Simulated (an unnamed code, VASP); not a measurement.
One calculation of Sr, two programs

Contents of INCAR:

```
SYSTEM = Sr
PREC = Accurate
ENCUT = 520
EDIFF = 1E-7
ISMEAR = 0
SIGMA = 0.1
LREAL = .FALSE.
LASPH = .TRUE.
NELM = 100
ALGO = Normal
ISIF = 2
LWAVE = .FALSE.
LCHARG = .TRUE.
GGA = PS
LELF = .TRUE.
LVHAR = .TRUE.
NBANDS = 11
```

File KPOINTS:

```
regular mesh
0
G
  6 6 6
  0 0 0
```

Contents of POSCAR:

```
Sr
1.0
    0.0000000000      3.0336031300      3.0336031300
    3.0336031300      0.0000000000      3.0336031300
    3.0336031300      3.0336031300      0.0000000000
Sr
1
Direct
    0.0000000000      0.0000000000      0.0000000000
```

Input for the unnamed code:

```yaml
crystal:
  lattice:
    - [0.0, 3.03360313, 3.03360313]
    - [3.03360313, 0.0, 3.03360313]
    - [3.03360313, 3.03360313, 0.0]
  atoms:
    - { symbol: Sr, position: [0.0, 0.0, 0.0] }
basis:
  ecutwfc: 420
kpoints:
  mp_grid: { grid: [6, 6, 6] }
hamiltonian:
  xc: pbesol
  pseudopotentials: { kind: paw, paw: { folder: soft_1 } }
scf:
  occupations: { method: gaussian, width: 0.1 }
output:
  forces: true
  stress: true
  eigenvalues: true
```

Alike in both runs: task single point; functional PBEsol; k mesh 6 × 6 × 6; occupations gaussian, width 0.1 eV; no spin polarisation.

|  | VASP | unnamed code |
| --- | --- | --- |
| version | VASP 6.6.1 | unnamed code |
| potentials or method | VASP PAW PBE potentials, release 64 (Sr_sv) | scalar-relativistic, plane waves, PAW |
| plane-wave cutoff (eV) | 520 | 420 |
| valence electrons in the cell | 10 | 10 |

```csv
,VASP,unnamed code,unnamed code less VASP
gap on the k mesh at the Fermi level (eV),0.05,0.05,-0.001
least direct gap on the mesh (eV),0.05,0.05,-0.001
pressure (GPa),-0.8,-0.8,-0.01
```

VASP's potentials were made for PBE, not for PBEsol, and the unnamed code warns of the same on its side. The functional is the same, so the differences come from potentials, cutoffs and numerics.

Run times:

|  | unnamed code | VASP |
| --- | --- | --- |
| wall time | 0.29 s | not given |
| run on | 4 threads | 1 core |
| processor | Arm Neoverse V2 | Intel Xeon 8259CL |
| launch command | `dft run input.yaml --threads 4 --pin off --max-ram 10240MiB --backend cpu --events-out ev --progress --plain --runs-dir out` | `mpirun -np 1 vasp_std > vasp.out` |

Each time is that of a single run on a shared host, so it is rough. A time includes anything else that the run computed. The unnamed code was a development build.
